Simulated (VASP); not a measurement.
# MoS2 (R3m) in VASP: notebook, part 2 of 2

VASP 6.6.1. The steps go on from the part before.

## 3. Single point, r2SCAN

Contents of POSCAR:

```
MoS2
1.0
    1.5746107871      0.9091019618      5.9188107797
   -1.5746107871      0.9091019618      5.9188107797
    0.0000000000     -1.8182039237      5.9188107797
Mo S
1 2
Direct
    0.0000753667      0.0000753667      0.0000753667
    0.2460271045      0.2460271045      0.2460271045
    0.4208975288      0.4208975288      0.4208975288
```

Contents of INCAR.step1:

```
SYSTEM = MoS2
PREC = Accurate
ENCUT = 520
ISMEAR = 0
SIGMA = 0.01
LREAL = .FALSE.
LASPH = .TRUE.
NELM = 80
NBANDS = 20
GGA = PE
ALGO = Normal
EDIFF = 1E-4
LWAVE = .TRUE.
LCHARG = .FALSE.
```

Contents of INCAR.step2:

```
SYSTEM = MoS2
PREC = Accurate
ENCUT = 520
EDIFF = 1E-7
ISMEAR = 0
SIGMA = 0.01
LREAL = .FALSE.
LASPH = .TRUE.
NELM = 80
ALGO = Normal
ISIF = 2
LWAVE = .FALSE.
LCHARG = .FALSE.
METAGGA = R2SCAN
LMIXTAU = .TRUE.
NBANDS = 20
ISTART = 1
```

Contents of KPOINTS:

```
regular mesh
0
G
  8 8 8
  0 0 0
```

Potentials or basis: VASP PAW PBE potentials, release 64 (Mo_sv, S).

On the command line:

```console
cat potpaw_PBE.64/Mo_sv/POTCAR potpaw_PBE.64/S/POTCAR > POTCAR
cp INCAR.step1 INCAR
mpirun -np 1 vasp_std > vasp.out
cp INCAR.step2 INCAR
mpirun -np 1 vasp_std > vasp.out
```

OUTCAR:

```text
SYSTEM = MoS2
   PREC = Accurate
   ENCUT = 520
   EDIFF = 1E-7
   ISMEAR = 0
   LREAL = .FALSE.
   LASPH = .TRUE.
   NELM = 80
   ISIF = 2
   METAGGA = R2SCAN
   ISTART = 1

 ion  position               nearest neighbor table
   1  0.000  0.000  0.000-   2 2.39   2 2.39   2 2.39   3 2.39   3 2.39   3 2.39
   2  0.246  0.246  0.246-   1 2.39   1 2.39   1 2.39
   3  0.421  0.421  0.421-   1 2.39   1 2.39   1 2.39

  LATTYP: Found a trigonal (rhomboedric) cell.
 ALAT       =     6.1917837942
 COS(alpha) =     0.8706564210

  Lattice vectors:

 A1 = (   1.5746107871,   0.9091019618,   5.9188107797)
 A2 = (  -1.5746107871,   0.9091019618,   5.9188107797)
 A3 = (   0.0000000000,  -1.8182039237,   5.9188107797)

Analysis of symmetry for initial positions (statically):
=====================================================================
 Subroutine PRICEL returns:
 Original cell was already a primitive cell.

 Routine SETGRP: Setting up the symmetry group for a
 trigonal (rhombohedral) supercell.

 Subroutine GETGRP returns: Found  6 space group operations
 (whereof  6 operations were pure point group operations)
 out of a pool of 12 trial point group operations.

The static configuration has the point symmetry C_3v.

Analysis of symmetry for dynamics (positions and initial velocities):
=====================================================================
 Subroutine PRICEL returns:
 Original cell was already a primitive cell.

 Routine SETGRP: Setting up the symmetry group for a
 trigonal (rhombohedral) supercell.

 Subroutine GETGRP returns: Found  6 space group operations
 (whereof  6 operations were pure point group operations)
 out of a pool of 12 trial point group operations.

The dynamic configuration has the point symmetry C_3v.

 Subroutine INISYM returns: Found  6 space group operations
 (whereof  6 operations are pure point group operations),
 and found     1 'primitive' translations

----------------------------------------------------------------------------------------

                                     Primitive cell

  volume of cell :      50.8360

  direct lattice vectors                    reciprocal lattice vectors
     1.574610787  0.909101962  5.918810780     0.317538787  0.183331104  0.056317619
    -1.574610787  0.909101962  5.918810780    -0.317538787  0.183331104  0.056317619
     0.000000000 -1.818203924  5.918810780     0.000000000 -0.366662209  0.056317619

  length of vectors
     6.191783794  6.191783794  6.191783794     0.370962060  0.370962060  0.370962060

  position of ions in fractional coordinates (direct lattice)
     0.000075367  0.000075367  0.000075367
     0.246027105  0.246027105  0.246027105
     0.420897529  0.420897529  0.420897529

  ion indices of the primitive-cell ions
   primitive index   ion index
                 1           1
                 2           2
                 3           3

----------------------------------------------------------------------------------------

 KPOINTS: regular mesh

Automatic generation of k-mesh.
 Grid dimensions read from file:
 generate k-points for:    8    8    8

 Generating k-lattice:

  Cartesian coordinates                     Fractional coordinates (reciprocal lattice)
     0.039692348  0.022916388  0.007039702     0.125000000 -0.000000000 -0.000000000
    -0.039692348  0.022916388  0.007039702    -0.000000000  0.125000000 -0.000000000
     0.000000000 -0.045832776  0.007039702    -0.000000000 -0.000000000  0.125000000

  Length of vectors
     0.046370257  0.046370257  0.046370257

  Shift w.r.t. Gamma in fractional coordinates (k-lattice)
     0.000000000  0.000000000  0.000000000

 Subroutine IBZKPT returns following result:
 ===========================================

 Found     65 irreducible k-points:

 Following reciprocal coordinates:
            Coordinates               Weight
  0.000000  0.000000  0.000000      1.000000
  0.125000  0.000000  0.000000      6.000000
  0.250000  0.000000  0.000000      6.000000
  0.375000  0.000000  0.000000      6.000000
  0.500000  0.000000  0.000000      3.000000
  0.125000  0.125000  0.000000      6.000000
[... 16 lines left out ...]
  0.250000  0.125000  0.125000      6.000000
  0.375000  0.125000  0.125000      6.000000
 [... further k-points ...]
   k-points           NKPTS =     65   k-points in BZ     NKDIM =     65   number of bands    NBANDS=     20
   number of dos      NEDOS =    301   number of ions     NIONS =      3
   total plane-waves  NPLWV = 110592
   dimension x,y,z NGX =    48 NGY =   48 NGZ =   48
   dimension x,y,z NGXF=    96 NGYF=   96 NGZF=   96
   ions per type =               1   2
   NGX,Y,Z   is equivalent  to a cutoff of  12.89, 12.89, 12.89 a.u.
   NGXF,Y,Z  is equivalent  to a cutoff of  25.78, 25.78, 25.78 a.u.
 SYSTEM =  MoS2
   PREC   = accura    normal or accurate (medium, high low for compatibility)
   ISTART =      1    job   : 0-new  1-cont  2-samecut
   ICHARG =      0    charge: 1-file 2-atom 10-const
   ISPIN  =      1    spin polarized calculation?
   LNONCOLLINEAR =      F non collinear calculations
   LSORBIT =      F    spin-orbit coupling
   LASPH  =      T    aspherical Exc in radial PAW
   ENCUT  =  520.0 eV  38.22 Ry    6.18 a.u.  11.51 11.51 11.51*2*pi/ulx,y,z
   NELM   =     80;   NELMIN=  2; NELMDL=  0     # of ELM steps
   EDIFF  = 0.1E-06   stopping-criterion for ELM
   LREAL  =      F    real-space projection
   EDIFFG = 0.1E-05   stopping-criterion for IOM
   NSW    =      0    number of steps for IOM
   IBRION =     -1    ionic relax: 0-MD 1-quasi-New 2-CG
   NFREE  =      0    steps in history (QN), initial steepest desc. (CG)
   ISIF   =      2    stress and relaxation
   ISYM   =      2    0-nonsym 1-usesym 2-fastsym
   POTIM  = 0.5000    time-step for ionic-motion
   TEBEG  =    0.0;   TEEND  =   0.0 temperature during run
   PSTRESS=    0.0 pullay stress
   NELECT =      26.0000    total number of electrons
   NUPDOWN=      -1.0000    fix difference up-down
   EMIN   =  10.00;   EMAX   =-10.00  energy-range for DOS
   EFERMI =   0.00;   METHOD = LEGACY
   ISMEAR =     0;   SIGMA  =   0.01  broadening in eV -4-tet -1-fermi 0-gaus
   EFERMI_NEDOS =   21; number of points for ismear=-14 and -15
   IALGO  =     38    algorithm
   IMIX   =      4    mixing-type and parameters
     AMIX     =   0.40;   BMIX     =  1.00
     AMIX_MAG =   1.60;   BMIX_MAG =  1.00
  volume/ion in A,a.u.               =      16.95       114.35
  Fermi-wavevector in a.u.,A,eV,Ry     =   1.309208  2.474045 23.320747  1.714027
  Thomas-Fermi vector in A             =   2.439823
   LORBIT       =      0    0 simple, 1 ext, 2 COOP (PROOUT), +10 PAW based schemes
   METAGGA = R2SCAN    functional components
   LHFCALC =     F    Hartree Fock is set to
   AEXX    =    0.0000 exact exchange contribution
   IVDW    =     0    specifies the selected vdW correction
   LEPSILON=     F    determine dielectric tensor
   LRPA    =     F    only Hartree local field effects (RPA)
 non-spin polarized calculation
 Gauss-broadening in eV      SIGMA  =   0.01
  energy-cutoff  :      520.00
  volume of cell :       50.84
 maximum number of plane-waves:      1387
 NGX is ok and might be reduce to    48

 number of electron      26.0000000 magnetization

 Free energy of the ion-electron system (eV)
  ---------------------------------------------------
  ext. energy  EPLUGINS =         0.00000000
  ---------------------------------------------------
  free energy    TOTEN  =       -44.96525816 eV

  energy without entropy =      -44.96525816  energy(sigma->0) =      -44.96525816

 E-fermi :   8.4148     XC(G=0): -11.8524

 val. band max:        8.3028509475   @ k =   0.5000   0.5000   0.5000
 cond. band min:       9.2381161136   @ k =  -0.2500   0.1250   0.0000
 fundamental gap:      0.9352651661
 Fermi energy:         8.4147706818

 k-point     1 :       0.0000    0.0000    0.0000
  band No.  band energies     occupation
      1     -55.3725      2.00000
      2     -28.8169      2.00000
      3     -28.5627      2.00000
      4     -28.5627      2.00000
      5      -7.7948      2.00000
      6      -5.8163      2.00000
[... 12 lines left out ...]
     19      16.8161      0.00000
[... 513 lines left out ...]
      4     -28.6144      2.00000
      5      -6.7749      2.00000
      6      -5.6947      2.00000
[... 12 lines left out ...]
     19      17.1029      0.00000
     20      17.5289      0.00000

 [... further k-points ...]

------------------------ aborting loop because EDIFF is reached ----------------------------------------

  FORCE on cell =-STRESS in cart. coord.  units (eV):
  Direction    XX          YY          ZZ          XY          YZ          ZX
  --------------------------------------------------------------------------------------
  -------------------------------------------------------------------------------------
  Total        1.6143306      1.6143306      1.5857756      0.0000000     -0.0000000      0.0000000
  in kB       50.8781763     50.8781763     49.9782210      0.0000000     -0.0000000      0.0000000
  external PRESSURE =      50.5781912 kB  Pullay stress =       0.0000000 kB

 VOLUME and BASIS-vectors are now :
 -----------------------------------------------------------------------------
  energy-cutoff  :      520.00
  volume of cell :       50.84
      direct lattice vectors                 reciprocal lattice vectors
     1.574610787  0.909101962  5.918810780     0.317538787  0.183331104  0.056317619
    -1.574610787  0.909101962  5.918810780    -0.317538787  0.183331104  0.056317619
     0.000000000 -1.818203924  5.918810780     0.000000000 -0.366662209  0.056317619

 POSITION                                       TOTAL-FORCE (eV/Angst)
 -----------------------------------------------------------------------------------
      0.00000     -0.00000      0.00134         0.000000      0.000000     -0.000173
      0.00000     -0.00000      4.36856         0.000000      0.000000     -0.002065
      0.00000     -0.00000      7.47364         0.000000     -0.000000      0.002238
 -----------------------------------------------------------------------------------
    total drift:                                0.000000      0.000000      0.000010

  FREE ENERGIE OF THE ION-ELECTRON SYSTEM (eV)
  ---------------------------------------------------
  free  energy   TOTEN  =       -44.9652581622 eV

  energy  without entropy=      -44.9652581622  energy(sigma->0) =      -44.96525816
```

Wall time 11 min (1 thread of Intel Xeon Platinum 8259CL at 2.50GHz (Skylake/Cascade Lake), shared host); peak memory 0.39 GiB.

Results:

```yaml
Free_energy: -44.9653 eV
Pressure: 5.1 GPa
Band_gap_on_the_k_mesh: 0.94 eV (least direct gap 2.14 eV)
```

Forces in eV/Å, atoms in the order of the input:
```
Mo   0.000  0.000  0.000
S    0.000  0.000 -0.002
S    0.000  0.000  0.002
```

Caveat: the cell stands under pressure; the PAW data sets were made with another functional, which shifts forces and pressure a little.

## 4. Single point, r2SCAN

This run uses another cell than the first one, of 19.03 Å³/atom.

Contents of POSCAR:

```
MoS2
1.0
    1.5925695868      0.9194704797      6.4970156307
   -1.5925695868      0.9194704797      6.4970156307
    0.0000000000     -1.8389409593      6.4970156307
Mo S
1 2
Direct
    0.0001059224      0.0001059224      0.0001059224
    0.2538083723      0.2538083723      0.2538083723
    0.4130857053      0.4130857053      0.4130857053
```

Contents of INCAR.step1:

```
SYSTEM = MoS2
  ALGO = Normal
  EDIFF = 1E-4
  ENCUT = 520
  GGA = PE
  ISMEAR = -1
  LASPH = .TRUE.
  LCHARG = .FALSE.
  LREAL = .FALSE.
  LWAVE = .TRUE.
  NBANDS = 20
  NELM = 60
  PREC = Accurate
  SIGMA = 0.1
```

Contents of INCAR.step2:

```
SYSTEM = MoS2
  ALGO = Normal
  EDIFF = 1E-6
  ENCUT = 520
  ISIF = 2
  ISMEAR = -1
  ISTART = 1
  LASPH = .TRUE.
  LCHARG = .FALSE.
  LMIXTAU = .TRUE.
  LREAL = .FALSE.
  LWAVE = .FALSE.
  METAGGA = R2SCAN
  NBANDS = 20
  NELM = 60
  PREC = Accurate
  SIGMA = 0.1
```

Contents of KPOINTS:

```
k-points
0
G
  12 12 12
  0 0 0
```

On the command line:

```console
cat potpaw_PBE.64/Mo_sv/POTCAR potpaw_PBE.64/S/POTCAR > POTCAR
cp INCAR.step1 INCAR
mpirun -np 1 vasp_std > vasp.out
cp INCAR.step2 INCAR
mpirun -np 1 vasp_std > vasp.out
```

It took 40 min on 1 thread of Intel Xeon Platinum 8259CL at 2.50GHz (Skylake/Cascade Lake), shared host; peak memory 0.5 GiB.

The run converged. Its results:

* Free energy: -45.0408 eV
* Pressure: 0.0 GPa
* Largest force: 0.004 eV/Å
* Band gap on the k mesh: 1.17 eV (least direct gap 1.77 eV)

Forces on the atoms (eV/Å):
```
Mo   0.000  0.000  0.000
S    0.000  0.000 -0.004
S    0.000  0.000  0.004
```

Stress tensor (GPa, compression positive):
```
 0.07  0.00  0.00
 0.00  0.07  0.00
 0.00  0.00 -0.01
```

Levels at points of the mesh, in eV from the valence-band top:
```csv
k point,band 9,band 10,band 11,band 12,band 13,band 14,band 15,band 16,band 17,band 18
"(0.00, 0.00, 0.00)",-3.38,-2.24,-2.24,-1.55,-0.90,2.34,2.34,2.65,2.65,6.09
"(0.50, 0.00, 0.00)",-4.94,-3.97,-2.38,-1.65,-1.29,1.81,2.28,3.80,3.88,5.75
"(0.50, 0.50, 0.00)",-4.74,-3.93,-2.75,-1.74,-1.16,1.79,2.36,3.45,4.12,6.43
"(0.50, 0.50, 0.50)",-3.39,-3.17,-2.22,-2.22,0.00,2.38,2.38,2.59,2.59,6.23
```

Caveat: the PAW data sets were made with another functional, which shifts forces and pressure a little.
